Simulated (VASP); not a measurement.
# CmPd3 (Pm-3m) in VASP: single point with PBE

Aim: the single point of CmPd3 with PBE.

Program: VASP 6.6.1. These are calculated values, not measurements. Logs are shortened: lines on timing, memory, paths and dates and some standing lists are left out, and cuts for length are marked.

**1. The cell of the first run**

It takes space group Pm-3m (No. 221, cubic). The conventional cell has a = 4.147 Å, b = 4.147 Å, c = 4.147 Å, α = 90.00°, β = 90.00°, γ = 90.00°. Cm (site symmetry m-3m) has 12 Pd at 2.93 Å within 3.9 Å. Pd (site symmetry 4/mmm) has 4 Cm at 2.93 Å and 8 Pd at 2.93 Å within 3.9 Å.

**2. Single point, PBE, collinear spin**

File INCAR:

```
SYSTEM = CmPd3
PREC = Accurate ; ENCUT = 520
EDIFF = 1E-6 ; ISMEAR = -1
SIGMA = 0.08 ; LREAL = .FALSE.
LASPH = .TRUE. ; NELM = 150
ALGO = Normal ; ISIF = 2
LWAVE = .FALSE. ; LCHARG = .FALSE.
ISPIN = 2 ; MAGMOM = 7 0 0 0
LORBIT = 11 ; LMAXMIX = 6
GGA = PE ; NBANDS = 36
```

File KPOINTS:

```
regular mesh
0
G
  9 9 9
  0 0 0
```

File POSCAR:

```
CmPd3
1.0
    4.1470000000      0.0000000000      0.0000000000
    0.0000000000      4.1470000000      0.0000000000
    0.0000000000      0.0000000000      4.1470000000
Cm Pd
1 3
Direct
    0.0000000000      0.0000000000      0.0000000000
    0.0000000000      0.5000000000      0.5000000000
    0.5000000000      0.0000000000      0.5000000000
    0.5000000000      0.5000000000      0.0000000000
```

Potentials or basis: VASP PAW PBE potentials, release 64 (Cm, Pd).

Started as:

```bash
$ cat potpaw_PBE.64/Cm/POTCAR potpaw_PBE.64/Pd/POTCAR > POTCAR
$ mpirun -np 1 vasp_std > vasp.out
```

OUTCAR:

```text
SYSTEM = CmPd3
   PREC = Accurate
   ENCUT = 520
   EDIFF = 1E-6
   ISMEAR = -1
   LREAL = .FALSE.
   LASPH = .TRUE.
   NELM = 150
   ISIF = 2
   ISPIN = 2
   LORBIT = 11
   GGA = PE

 ion  position               nearest neighbor table
   1  0.000  0.000  0.000-   2 2.93   3 2.93   4 2.93   2 2.93   3 2.93   2 2.93   4 2.93   2 2.93
                             3 2.93   4 2.93   3 2.93   4 2.93
   2  0.000  0.500  0.500-   1 2.93   3 2.93   4 2.93   1 2.93   4 2.93   1 2.93   3 2.93   1 2.93
                             3 2.93   4 2.93   4 2.93   3 2.93
   3  0.500  0.000  0.500-   1 2.93   2 2.93   4 2.93   1 2.93   4 2.93   2 2.93   4 2.93   4 2.93
                             1 2.93   2 2.93   1 2.93   2 2.93
   4  0.500  0.500  0.000-   1 2.93   2 2.93   3 2.93   2 2.93   3 2.93   1 2.93   3 2.93   3 2.93
                             1 2.93   2 2.93   2 2.93   1 2.93

  LATTYP: Found a simple cubic cell.
 ALAT       =     4.1470000000

  Lattice vectors:

 A1 = (   4.1470000000,   0.0000000000,   0.0000000000)
 A2 = (   0.0000000000,   4.1470000000,   0.0000000000)
 A3 = (   0.0000000000,   0.0000000000,   4.1470000000)

Analysis of symmetry for initial positions (statically):
=====================================================================
 Subroutine PRICEL returns:
 Original cell was already a primitive cell.

 Routine SETGRP: Setting up the symmetry group for a
 simple cubic supercell.

 Subroutine GETGRP returns: Found 48 space group operations
 (whereof 48 operations were pure point group operations)
 out of a pool of 48 trial point group operations.

The static configuration has the point symmetry O_h .

Analysis of symmetry for dynamics (positions and initial velocities):
=====================================================================
 Subroutine PRICEL returns:
 Original cell was already a primitive cell.

 Routine SETGRP: Setting up the symmetry group for a
 simple cubic supercell.

 Subroutine GETGRP returns: Found 48 space group operations
 (whereof 48 operations were pure point group operations)
 out of a pool of 48 trial point group operations.

The dynamic configuration has the point symmetry O_h .

Analysis of structural, dynamic, and magnetic symmetry:
=====================================================================
 Subroutine PRICEL returns:
 Original cell was already a primitive cell.

 Routine SETGRP: Setting up the symmetry group for a
 simple cubic supercell.

 Subroutine GETGRP returns: Found 48 space group operations
 (whereof 48 operations were pure point group operations)
 out of a pool of 48 trial point group operations.

The overall configuration has the point symmetry O_h .

 Subroutine INISYM returns: Found 48 space group operations
 (whereof 48 operations are pure point group operations),
 and found     1 'primitive' translations

----------------------------------------------------------------------------------------

                                     Primitive cell

  volume of cell :      71.3185

  direct lattice vectors                    reciprocal lattice vectors
     4.147000000  0.000000000  0.000000000     0.241138172  0.000000000  0.000000000
     0.000000000  4.147000000  0.000000000     0.000000000  0.241138172  0.000000000
     0.000000000  0.000000000  4.147000000     0.000000000  0.000000000  0.241138172

  length of vectors
     4.147000000  4.147000000  4.147000000     0.241138172  0.241138172  0.241138172

  position of ions in fractional coordinates (direct lattice)
     0.000000000  0.000000000  0.000000000
     0.000000000  0.500000000  0.500000000
     0.500000000  0.000000000  0.500000000
     0.500000000  0.500000000  0.000000000

  ion indices of the primitive-cell ions
   primitive index   ion index
                 1           1
                 2           2
                 3           3
                 4           4

----------------------------------------------------------------------------------------

 KPOINTS: regular mesh

Automatic generation of k-mesh.
 Grid dimensions read from file:
 generate k-points for:    9    9    9

 Generating k-lattice:

  Cartesian coordinates                     Fractional coordinates (reciprocal lattice)
     0.026793130  0.000000000  0.000000000     0.111111111  0.000000000  0.000000000
     0.000000000  0.026793130  0.000000000     0.000000000  0.111111111  0.000000000
     0.000000000  0.000000000  0.026793130     0.000000000  0.000000000  0.111111111

  Length of vectors
     0.026793130  0.026793130  0.026793130

  Shift w.r.t. Gamma in fractional coordinates (k-lattice)
     0.000000000  0.000000000  0.000000000

 Subroutine IBZKPT returns following result:
 ===========================================

 Found     35 irreducible k-points:

 Following reciprocal coordinates:
            Coordinates               Weight
  0.000000  0.000000  0.000000      1.000000
  0.111111  0.000000  0.000000      6.000000
  0.222222  0.000000  0.000000      6.000000
  0.333333  0.000000  0.000000      6.000000
  0.444444  0.000000  0.000000      6.000000
  0.111111  0.111111  0.000000     12.000000
[... 16 lines left out ...]
  0.333333  0.333333  0.111111     24.000000
  0.444444  0.333333  0.111111     48.000000
 [... further k-points ...]
   k-points           NKPTS =     35   k-points in BZ     NKDIM =     35   number of bands    NBANDS=     36
   number of dos      NEDOS =    301   number of ions     NIONS =      4
   total plane-waves  NPLWV =  32768
   dimension x,y,z NGX =    32 NGY =   32 NGZ =   32
   dimension x,y,z NGXF=    64 NGYF=   64 NGZF=   64
   ions per type =               1   3
   NGX,Y,Z   is equivalent  to a cutoff of  12.83, 12.83, 12.83 a.u.
   NGXF,Y,Z  is equivalent  to a cutoff of  25.66, 25.66, 25.66 a.u.
 SYSTEM =  CmPd3
   PREC   = accura    normal or accurate (medium, high low for compatibility)
   ISTART =      0    job   : 0-new  1-cont  2-samecut
   ICHARG =      2    charge: 1-file 2-atom 10-const
   ISPIN  =      2    spin polarized calculation?
   LNONCOLLINEAR =      F non collinear calculations
   LSORBIT =      F    spin-orbit coupling
   LASPH  =      T    aspherical Exc in radial PAW
   ENCUT  =  520.0 eV  38.22 Ry    6.18 a.u.   7.71  7.71  7.71*2*pi/ulx,y,z
   NELM   =    150;   NELMIN=  2; NELMDL= -5     # of ELM steps
   EDIFF  = 0.1E-05   stopping-criterion for ELM
   LREAL  =      F    real-space projection
   EDIFFG = 0.1E-04   stopping-criterion for IOM
   NSW    =      0    number of steps for IOM
   IBRION =     -1    ionic relax: 0-MD 1-quasi-New 2-CG
   NFREE  =      0    steps in history (QN), initial steepest desc. (CG)
   ISIF   =      2    stress and relaxation
   ISYM   =      2    0-nonsym 1-usesym 2-fastsym
   POTIM  = 0.5000    time-step for ionic-motion
   TEBEG  =    0.0;   TEEND  =   0.0 temperature during run
   PSTRESS=    0.0 pullay stress
   NELECT =      48.0000    total number of electrons
   NUPDOWN=      -1.0000    fix difference up-down
   EMIN   =  10.00;   EMAX   =-10.00  energy-range for DOS
   EFERMI =   0.00;   METHOD = LEGACY
   ISMEAR =    -1;   SIGMA  =   0.08  broadening in eV -4-tet -1-fermi 0-gaus
   EFERMI_NEDOS =   21; number of points for ismear=-14 and -15
   IALGO  =     38    algorithm
   IMIX   =      4    mixing-type and parameters
     AMIX     =   0.40;   BMIX     =  1.00
     AMIX_MAG =   1.60;   BMIX_MAG =  1.00
  volume/ion in A,a.u.               =      17.83       120.32
  Fermi-wavevector in a.u.,A,eV,Ry     =   1.434678  2.711149 28.004898  2.058302
  Thomas-Fermi vector in A             =   2.554060
   LORBIT       =     11    0 simple, 1 ext, 2 COOP (PROOUT), +10 PAW based schemes
   GGA     = PE    functional components
   LHFCALC =     F    Hartree Fock is set to
   AEXX    =    0.0000 exact exchange contribution
   IVDW    =     0    specifies the selected vdW correction
   LEPSILON=     F    determine dielectric tensor
   LRPA    =     F    only Hartree local field effects (RPA)
 spin polarized calculation
  energy-cutoff  :      520.00
  volume of cell :       71.32
 maximum number of plane-waves:      1935
 NGX is ok and might be reduce to    32
   NGX = 15   NGY = 15   NGZ = 15

 number of electron      48.0000022 magnetization      -0.1554584

 number of electron      48.0000022 magnetization       1.1099221

 Free energy of the ion-electron system (eV)
  ---------------------------------------------------
  ext. energy  EPLUGINS =         0.00000000
  ---------------------------------------------------
  free energy    TOTEN  =       -32.35958625 eV

  energy without entropy =      -32.12583612  energy(sigma->0) =      -32.24271118

 E-fermi :   9.9901     XC(G=0): -12.5896

 val. band max:        9.9865939669   @ k =   0.1111   0.1111   0.0000
 cond. band min:       9.9944869992   @ k =   0.4444   0.3333   0.1111
 fundamental gap:      0.0078930323
 Fermi energy:         9.9900595468

 spin component 1

 k-point     1 :       0.0000    0.0000    0.0000
  band No.  band energies     occupation
      1     -39.6798      1.00000
      2      -9.9052      1.00000
      3      -9.9051      1.00000
      4      -9.9051      1.00000
      5       3.5108      1.00000
      6       5.1475      1.00000
[... 28 lines left out ...]
     35      17.0123      0.00000
     36      20.7475      0.00000

 k-point     2 :       0.1111    0.0000    0.0000
  band No.  band energies     occupation
      1     -39.6794      1.00000
      2      -9.9355      1.00000
      3      -9.9080      1.00000
      4      -9.9079      1.00000
      5       3.6818      1.00000
      6       5.2396      1.00000
[... 28 lines left out ...]
     35      17.0618      0.00000
     36      20.1414      0.00000
[... 817 lines left out ...]
     35      17.8553      0.00000
     36      19.9908      0.00000

 k-point    24 :       0.4444    0.3333    0.1111
  band No.  band energies     occupation
      1     -39.6744      1.00000
      2     -10.1036      1.00000
      3     -10.0556      1.00000
      4      -9.9557      1.00000
      5       6.0189      1.00000
      6       6.2140      1.00000
[... 28 lines left out ...]
     35      17.3580      0.00000
     36      20.0462      0.00000

 [... further k-points ...]

 spin component 2

 k-point     1 :       0.0000    0.0000    0.0000
  band No.  band energies     occupation
      1     -39.1745      1.00000
      2      -9.5414      1.00000
      3      -9.5413      1.00000
      4      -9.5413      1.00000
      5       3.5642      1.00000
      6       5.1809      1.00000
[... 28 lines left out ...]
     35      17.1709      0.00000
     36      20.8210      0.00000

 k-point     2 :       0.1111    0.0000    0.0000
  band No.  band energies     occupation
      1     -39.1741      1.00000
      2      -9.5733      1.00000
      3      -9.5443      1.00000
      4      -9.5442      1.00000
      5       3.7361      1.00000
      6       5.2739      1.00000
[... 28 lines left out ...]
     35      17.2180      0.00000
     36      20.3192      0.00000
[... 817 lines left out ...]
     35      17.9717      0.00000
     36      20.1119      0.00000

 k-point    24 :       0.4444    0.3333    0.1111
  band No.  band energies     occupation
      1     -39.1689      1.00000
      2      -9.7492      1.00000
      3      -9.6989      1.00000
      4      -9.5941      1.00000
      5       6.0583      1.00000
      6       6.2472      1.00000
[... 28 lines left out ...]
     35      17.4804      0.00000
     36      20.1827      0.00000

 [... further k-points ...]

------------------------ aborting loop because EDIFF is reached ----------------------------------------

  FORCE on cell =-STRESS in cart. coord.  units (eV):
  Direction    XX          YY          ZZ          XY          YZ          ZX
  --------------------------------------------------------------------------------------
  -------------------------------------------------------------------------------------
  Total       -0.7179180     -0.7179180     -0.7179180     -0.0000000     -0.0000000      0.0000000
  in kB      -16.1281049    -16.1281049    -16.1281049     -0.0000000     -0.0000000      0.0000000
  external PRESSURE =     -16.1281049 kB  Pullay stress =       0.0000000 kB

 VOLUME and BASIS-vectors are now :
 -----------------------------------------------------------------------------
  energy-cutoff  :      520.00
  volume of cell :       71.32
      direct lattice vectors                 reciprocal lattice vectors
     4.147000000  0.000000000  0.000000000     0.241138172  0.000000000  0.000000000
     0.000000000  4.147000000  0.000000000     0.000000000  0.241138172  0.000000000
     0.000000000  0.000000000  4.147000000     0.000000000  0.000000000  0.241138172

 POSITION                                       TOTAL-FORCE (eV/Angst)
 -----------------------------------------------------------------------------------
      0.00000      0.00000      0.00000         0.000000      0.000000      0.000000
      0.00000      2.07350      2.07350         0.000000      0.000000      0.000000
      2.07350      0.00000      2.07350         0.000000      0.000000      0.000000
      2.07350      2.07350      0.00000         0.000000      0.000000      0.000000
 -----------------------------------------------------------------------------------
    total drift:                                0.000000     -0.000000     -0.000000

  FREE ENERGIE OF THE ION-ELECTRON SYSTEM (eV)
  ---------------------------------------------------
  free  energy   TOTEN  =       -32.3595862491 eV

  energy  without entropy=      -32.1258361185  energy(sigma->0) =      -32.24271118

 total charge

# of ion       s       p       d       f       tot
--------------------------------------------------
    1        2.226   6.255   0.809   7.122  16.412
    2        0.489   0.378   8.553   0.000   9.419
    3        0.489   0.378   8.553   0.000   9.419
    4        0.489   0.378   8.553   0.000   9.419
--------------------------------------------------
tot          3.692   7.388  26.468   7.122  44.670

 magnetization (x)

# of ion       s       p       d       f       tot
--------------------------------------------------
    1        0.005  -0.009   0.026   0.912   0.934
    2        0.003   0.013   0.030   0.000   0.046
    3        0.003   0.013   0.030   0.000   0.046
    4        0.003   0.013   0.030   0.000   0.046
--------------------------------------------------
tot          0.016   0.029   0.116   0.912   1.073
```

Wall time 4.6 min (1 thread of Intel Xeon Platinum 8488C (Sapphire Rapids), shared host); peak memory 0.31 GiB.

Results:

```yaml
Free_energy: -32.3596 eV
Pressure: -1.6 GPa
Net_moment: 1.11 μB per cell
Site_moments: Cm +0.93; Pd +0.05 μB
Valence_electrons_inside_the_program's_atomic_spheres: Cm 16.41; Pd 9.42
```

Levels at points of the mesh, in eV from the Fermi level:
Spin up:
| k point | band 20 | band 21 | band 22 | band 23 | band 24 | band 25 | band 26 | band 27 | band 28 | band 29 |
| --- | --- | --- | --- | --- | --- | --- | --- | --- | --- | --- |
| (0.00, 0.00, 0.00) | -0.80 | -0.35 | -0.35 | -0.35 | -0.18 | -0.18 | -0.18 | 0.40 | 3.66 | 3.66 |
Spin down:
```tsv
k point	band 21	band 22	band 23	band 24	band 25	band 26	band 27	band 28
(0.00, 0.00, 0.00)	-0.34	-0.33	-0.33	-0.33	0.60	0.60	0.60	3.76
```

Caveat: the magnetic or orbital state may not be the lowest; spin-orbit coupling is left out, which moves the levels of the heavy elements.
